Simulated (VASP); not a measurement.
# Cr (Pm-3m) in VASP: further runs

The runs below take Cr through single point, with PBEsol.

Everything below comes from runs of VASP 6.6.1. Logs are shortened: lines on timing, memory, paths and dates and some standing lists are left out, and cuts for length are marked.

**1. The cell of the first run**

It takes space group Pm-3m (No. 221, cubic). The conventional cell has a = 2.306 Å, b = 2.306 Å, c = 2.306 Å, α = 90.00°, β = 90.00°, γ = 90.00°. Within 3.0 Å of Cr (site symmetry m-3m) lie 6 Cr at 2.31 Å.

**2. Single point, PBEsol, collinear spin, ferromagnetic start**

Input file INCAR:

```
  PREC = Accurate
  ENCUT = 520
  EDIFF = 1E-6
  ISMEAR = -1
  SIGMA = 0.05
  LREAL = False
  LASPH = True
  NELM = 150
  ALGO = Normal
  ISIF = 2
  LWAVE = False
  LCHARG = True
  ISPIN = 2
  MAGMOM = 1.5
  LORBIT = 11
  LMAXMIX = 4
  GGA = PS
  LELF = True
  LVHAR = True
  NBANDS = 16
```

Input file KPOINTS:

```
regular mesh
0
Gamma
  22 22 22
```

Input file POSCAR:

```
Cr
1.0
    2.3057587454      0.0000000000      0.0000000000
    0.0000000000      2.3057587454      0.0000000000
    0.0000000000      0.0000000000      2.3057587454
Cr
1
Direct
    0.0000000000      0.0000000000      0.0000000000
```

Potentials or basis: VASP PAW PBE potentials, release 64 (Cr_pv).

On the command line:

```bash
$ cat potpaw_PBE.64/Cr_pv/POTCAR > POTCAR
$ mpirun -np 1 vasp_std > vasp.out
```

OUTCAR:

```text
PREC = Accurate
   ENCUT = 520
   EDIFF = 1E-6
   ISMEAR = -1
   LREAL = False
   LASPH = True
   NELM = 150
   ISIF = 2
   ISPIN = 2
   LORBIT = 11
   GGA = PS

 ion  position               nearest neighbor table
   1  0.000  0.000  0.000-

  LATTYP: Found a simple cubic cell.
 ALAT       =     2.3057587454

  Lattice vectors:

 A1 = (   2.3057587454,   0.0000000000,   0.0000000000)
 A2 = (   0.0000000000,   2.3057587454,   0.0000000000)
 A3 = (   0.0000000000,   0.0000000000,   2.3057587454)

Analysis of symmetry for initial positions (statically):
=====================================================================
 Subroutine PRICEL returns:
 Original cell was already a primitive cell.

 Routine SETGRP: Setting up the symmetry group for a
 simple cubic supercell.

 Subroutine GETGRP returns: Found 48 space group operations
 (whereof 48 operations were pure point group operations)
 out of a pool of 48 trial point group operations.

The static configuration has the point symmetry O_h .

Analysis of symmetry for dynamics (positions and initial velocities):
=====================================================================
 Subroutine PRICEL returns:
 Original cell was already a primitive cell.

 Routine SETGRP: Setting up the symmetry group for a
 simple cubic supercell.

 Subroutine GETGRP returns: Found 48 space group operations
 (whereof 48 operations were pure point group operations)
 out of a pool of 48 trial point group operations.

The dynamic configuration has the point symmetry O_h .

Analysis of structural, dynamic, and magnetic symmetry:
=====================================================================
 Subroutine PRICEL returns:
 Original cell was already a primitive cell.

 Routine SETGRP: Setting up the symmetry group for a
 simple cubic supercell.

 Subroutine GETGRP returns: Found 48 space group operations
 (whereof 48 operations were pure point group operations)
 out of a pool of 48 trial point group operations.

The overall configuration has the point symmetry O_h .

 Subroutine INISYM returns: Found 48 space group operations
 (whereof 48 operations are pure point group operations),
 and found     1 'primitive' translations

----------------------------------------------------------------------------------------

                                     Primitive cell

  volume of cell :      12.2586
[... 95 lines left out ...]
   POTIM  = 0.5000    time-step for ionic-motion
   TEBEG  =    0.0;   TEEND  =   0.0 temperature during run
   PSTRESS=    0.0 pullay stress
   NELECT =      12.0000    total number of electrons
   NUPDOWN=      -1.0000    fix difference up-down
   EMIN   =  10.00;   EMAX   =-10.00  energy-range for DOS
   EFERMI =   0.00;   METHOD = LEGACY
   ISMEAR =    -1;   SIGMA  =   0.05  broadening in eV -4-tet -1-fermi 0-gaus
   EFERMI_NEDOS =   21; number of points for ismear=-14 and -15
   IALGO  =     38    algorithm
   IMIX   =      4    mixing-type and parameters
     AMIX     =   0.40;   BMIX     =  1.00
     AMIX_MAG =   1.60;   BMIX_MAG =  1.00
  volume/ion in A,a.u.               =      12.26        82.73
  Fermi-wavevector in a.u.,A,eV,Ry     =   1.625504  3.071757 35.950175  2.642263
  Thomas-Fermi vector in A             =   2.718616
   LORBIT       =     11    0 simple, 1 ext, 2 COOP (PROOUT), +10 PAW based schemes
   GGA     = PS    functional components
   LHFCALC =     F    Hartree Fock is set to
   AEXX    =    0.0000 exact exchange contribution
   IVDW    =     0    specifies the selected vdW correction
   LEPSILON=     F    determine dielectric tensor
   LRPA    =     F    only Hartree local field effects (RPA)
 spin polarized calculation
  energy-cutoff  :      520.00
  volume of cell :       12.26
 maximum number of plane-waves:       341
 NGX is ok and might be reduce to    18
   NGX =  9   NGY =  9   NGZ =  9

 number of electron      11.9999990 magnetization      -0.0019489

 number of electron      11.9999990 magnetization       0.0002434

 Free energy of the ion-electron system (eV)
  ---------------------------------------------------
  ext. energy  EPLUGINS =         0.00000000
  ---------------------------------------------------
  free energy    TOTEN  =        -9.18764368 eV

  energy without entropy =       -9.17595506  energy(sigma->0) =       -9.18179937

 E-fermi :  10.0932     XC(G=0): -13.3612

 val. band max:       10.0904171424   @ k =   0.3636   0.2273   0.1364
 cond. band min:      10.0943541029   @ k =   0.5000   0.2727   0.2273
 fundamental gap:      0.0039369605
 Fermi energy:        10.0931640468

 spin component 1

 k-point     1 :       0.0000    0.0000    0.0000
  band No.  band energies     occupation
      1     -32.2387      1.00000
      2     -32.2387      1.00000
      3     -32.2387      1.00000
      4       2.5487      1.00000
      5       6.7330      1.00000
      6       6.7330      1.00000
[... 435 lines left out ...]
      5       6.9240      1.00000
      6       7.0725      1.00000
[... 8 lines left out ...]
     15      37.6297      0.00000
     16      41.6510      0.00000

 [... further k-points ...]

 spin component 2

 k-point     1 :       0.0000    0.0000    0.0000
  band No.  band energies     occupation
      1     -32.2385      1.00000
      2     -32.2385      1.00000
      3     -32.2385      1.00000
      4       2.5488      1.00000
      5       6.7332      1.00000
      6       6.7332      1.00000
[... 435 lines left out ...]
      5       6.9241      1.00000
      6       7.0726      1.00000
[... 8 lines left out ...]
     15      37.6298      0.00000
     16      41.6512      0.00000

 [... further k-points ...]
[... 5 lines left out ...]
  --------------------------------------------------------------------------------------
  -------------------------------------------------------------------------------------
  Total        0.0061780      0.0061780      0.0061780      0.0000000      0.0000000     -0.0000000
  in kB        0.8074561      0.8074561      0.8074561      0.0000000      0.0000000     -0.0000000
  external PRESSURE =       0.8074561 kB  Pullay stress =       0.0000000 kB

 VOLUME and BASIS-vectors are now :
 -----------------------------------------------------------------------------
  energy-cutoff  :      520.00
  volume of cell :       12.26
      direct lattice vectors                 reciprocal lattice vectors
     2.305758745  0.000000000  0.000000000     0.433696718  0.000000000  0.000000000
     0.000000000  2.305758745  0.000000000     0.000000000  0.433696718  0.000000000
     0.000000000  0.000000000  2.305758745     0.000000000  0.000000000  0.433696718

 POSITION                                       TOTAL-FORCE (eV/Angst)
 -----------------------------------------------------------------------------------
      0.00000      0.00000      0.00000         0.000000      0.000000      0.000000
 -----------------------------------------------------------------------------------
    total drift:                                0.000000      0.000000      0.000000

  FREE ENERGIE OF THE ION-ELECTRON SYSTEM (eV)
  ---------------------------------------------------
  free  energy   TOTEN  =        -9.1876436807 eV

  energy  without entropy=       -9.1759550566  energy(sigma->0) =       -9.18179937

 total charge

# of ion       s       p       d       tot
------------------------------------------
    1        0.444   6.319   4.402  11.165

 magnetization (x)

# of ion       s       p       d       tot
------------------------------------------
    1       -0.000   0.000   0.000   0.000
```

Run time: 63 s. Hardware: 1 thread of Intel Xeon Platinum 8375C at 2.90GHz (Ice Lake), shared host; peak memory 0.21 GiB.

Results:

```
Free energy                                           : -9.1876 eV
Pressure                                              : 0.1 GPa
Band gap on the k mesh                                : zero (filled and empty bands overlap)
Net moment                                            : 0.00 μB per cell
Valence electrons inside the program's atomic spheres : Cr 11.16
```

Levels at points of the mesh, in eV from the Fermi level:
Spin up:
| k point | band 3 | band 4 | band 5 | band 6 | band 7 | band 8 | band 9 | band 10 |
| --- | --- | --- | --- | --- | --- | --- | --- | --- |
| (0.00, 0.00, 0.00) | -42.33 | -7.54 | -3.36 | -3.36 | 2.59 | 2.59 | 2.59 | 7.53 |
| (0.50, 0.00, 0.00) | -42.23 | -3.19 | -2.55 | -0.70 | 0.49 | 0.49 | 2.78 | 7.52 |
| (0.50, 0.50, 0.00) | -42.13 | -4.86 | -1.75 | 0.95 | 0.95 | 3.99 | 6.41 | 6.41 |
| (0.50, 0.50, 0.50) | -43.18 | -3.15 | -3.15 | -3.15 | 4.11 | 4.11 | 7.53 | 11.21 |
Spin down:
| k point | band 2 | band 3 | band 4 | band 5 | band 6 | band 7 | band 8 | band 9 | band 10 | band 11 |
| --- | --- | --- | --- | --- | --- | --- | --- | --- | --- | --- |
| (0.00, 0.00, 0.00) | -42.33 | -42.33 | -7.54 | -3.36 | -3.36 | 2.59 | 2.59 | 2.59 | 7.53 | 20.08 |
| (0.50, 0.00, 0.00) | -42.23 | -42.23 | -3.19 | -2.55 | -0.70 | 0.49 | 0.49 | 2.78 | 7.52 | 7.71 |
| (0.50, 0.50, 0.00) | -43.33 | -42.13 | -4.86 | -1.75 | 0.95 | 0.95 | 3.99 | 6.41 | 6.41 | 7.53 |
| (0.50, 0.50, 0.50) | -43.18 | -43.18 | -3.15 | -3.15 | -3.15 | 4.11 | 4.11 | 7.53 | 11.21 | 14.62 |

Caveat: the starting moments collapsed, and a magnetic state may lie lower; the PAW data sets were made with another functional, which shifts forces and pressure a little.

**3. Single point, PBEsol**

Input file INCAR:

```
SYSTEM = Cr
PREC = Accurate
ENCUT = 520
EDIFF = 1E-6
ISMEAR = -1
SIGMA = 0.1
LREAL = .FALSE.
LASPH = .TRUE.
NELM = 80
ALGO = Normal
ISIF = 2
LWAVE = .FALSE.
LCHARG = .FALSE.
GGA = PS
NBANDS = 12
```

Input file KPOINTS:

```
regular mesh
0
G
  13 13 13
  0 0 0
```

Input file POSCAR:

```
Cr
1.0
    2.3069709391      0.0000000000      0.0000000000
    0.0000000000      2.3069709391      0.0000000000
    0.0000000000      0.0000000000      2.3069709391
Cr
1
Direct
    0.0000000000      0.0000000000      0.0000000000
```

Potentials or basis: VASP PAW PBE potentials, release 64 (Cr_pv).

On the command line:

```bash
$ cat potpaw_PBE.64/Cr_pv/POTCAR > POTCAR
$ mpirun -np 1 vasp_std > vasp.out
```

Wall time 5.6 s (1 thread of Intel Xeon 6975P-C, shared host); peak memory 0.13 GiB.

It converged, with:

```
Free energy            : -9.2143 eV
Pressure               : -0.2 GPa
Band gap on the k mesh : zero (band 6 reaches 11.12 eV, above the bottom of band 7 at 9.54 eV)
```

Levels at points of the mesh, in eV from the Fermi level:
```
           k point  band 4  band 5  band 6  band 7  band 8  band 9
(0.00, 0.00, 0.00)   -7.53   -3.35   -3.35    2.59    2.59    2.59
```

Caveat: the PAW data sets were made with another functional, which shifts forces and pressure a little; the run has no spin polarisation. Spin polarisation is off, so any magnetic state and its effect on volume and gap are missing.

**4. Single point, PBEsol (volume scaled by 0.88)**

Input file INCAR:

```
ALGO = Normal
EDIFF = 1E-6
ENCUT = 520
GGA = PS
ISIF = 2
ISMEAR = -1
LASPH = True
LCHARG = False
LREAL = False
LWAVE = False
NBANDS = 12
NELM = 80
PREC = Accurate
SIGMA = 0.1
```

Input file KPOINTS:

```
k-points
0
Gamma
  15 15 15
```

Input file POSCAR:

```
Cr
1.0
    2.2107332735      0.0000000000      0.0000000000
    0.0000000000      2.2107332735      0.0000000000
    0.0000000000      0.0000000000      2.2107332735
Cr
1
Direct
    0.0000000000      0.0000000000      0.0000000000
```

On the command line:

```bash
$ cat potpaw_PBE.64/Cr_pv/POTCAR > POTCAR
$ mpirun -np 1 vasp_std > vasp.out
```

Run time: 3.6 s. Hardware: 1 thread of Intel Xeon 6975P-C, shared host; peak memory 0.12 GiB.

The run converged. Its results:

* Free energy: -9.0490 eV
* Pressure: 35.3 GPa
* Band gap on the k mesh: zero (band 6 reaches 13.10 eV, above the bottom of band 7 at 11.00 eV)

Levels at points of the mesh, in eV from the Fermi level:
| k point | band 4 | band 5 | band 6 | band 7 | band 8 | band 9 |
| --- | --- | --- | --- | --- | --- | --- |
| (0.00, 0.00, 0.00) | -7.97 | -3.95 | -3.95 | 3.08 | 3.08 | 3.08 |

Caveat: the PAW data sets were made with another functional, which shifts forces and pressure a little; the run has no spin polarisation. Spin polarisation is off, so any magnetic state and its effect on volume and gap are missing.

**5. Single point, PBEsol (volume scaled by 0.92)**

Input file INCAR:

```
PREC     = Accurate       # precision mode
ENCUT    = 520            # plane-wave cutoff, eV
EDIFF    = 1E-6           # SCF threshold, eV
ISMEAR   = -1             # smearing method
SIGMA    = 0.1            # smearing width, eV
LREAL    = False          # projectors in reciprocal space
LASPH    = True           # aspherical terms in the spheres
NELM     = 60             # most SCF steps
ALGO     = Normal         # electronic algorithm
ISIF     = 2              # what is computed and relaxed
LWAVE    = False          # write WAVECAR
LCHARG   = False          # write CHGCAR
GGA      = PS             # functional
NBANDS   = 12             # bands
```

Input file KPOINTS:

```
Automatic mesh
0
Gamma
  15 15 15
```

Input file POSCAR:

```
Cr
1.0
    2.2437341578      0.0000000000      0.0000000000
    0.0000000000      2.2437341578      0.0000000000
    0.0000000000      0.0000000000      2.2437341578
Cr
1
Direct
    0.0000000000      0.0000000000      0.0000000000
```

On the command line:

```bash
$ cat potpaw_PBE.64/Cr_pv/POTCAR > POTCAR
$ mpirun -np 1 vasp_std > vasp.out
```

It took 6.8 s on 1 thread of Intel Xeon 6975P-C, shared host; peak memory 0.13 GiB.

It converged, with:

* Free energy: -9.1353 eV
* Pressure: 21.2 GPa
* Band gap on the k mesh: zero (band 6 reaches 12.38 eV, above the bottom of band 7 at 10.39 eV)

Levels at points of the mesh, in eV from the Fermi level:
| k point | band 2 | band 3 | band 4 | band 5 | band 6 | band 7 | band 8 | band 9 | band 10 | band 11 |
| --- | --- | --- | --- | --- | --- | --- | --- | --- | --- | --- |
| (0.00, 0.00, 0.00) | -42.19 | -42.19 | -7.81 | -3.72 | -3.72 | 2.91 | 2.91 | 2.91 | 7.63 | 21.18 |

Caveat: the PAW data sets were made with another functional, which shifts forces and pressure a little; the run has no spin polarisation. Spin polarisation is off, so any magnetic state and its effect on volume and gap are missing.

**6. Overview**

| cell | k mesh | gap on the mesh (eV) | pressure (GPa) |
| --- | --- | --- | --- |
| a = 2.307 Å, 1 atom | 13 × 13 × 13 | none | -0.2 |
| a = 2.211 Å, 1 atom | 15 × 15 × 15 | none | 35.3 |
| a = 2.244 Å, 1 atom | 15 × 15 × 15 | none | 21.2 |

Alike in all rows: task single point; level PBEsol; potentials or basis VASP PAW PBE potentials, release 64 (Cr_pv); no spin polarisation; cutoff (eV) 520; smearing fermi-dirac 0.1 eV.

Caveats: the PAW data sets were made with another functional, which shifts forces and pressure a little; the run has no spin polarisation.

Total energies depend on the potentials used, so only differences within one code and one set of settings carry meaning.
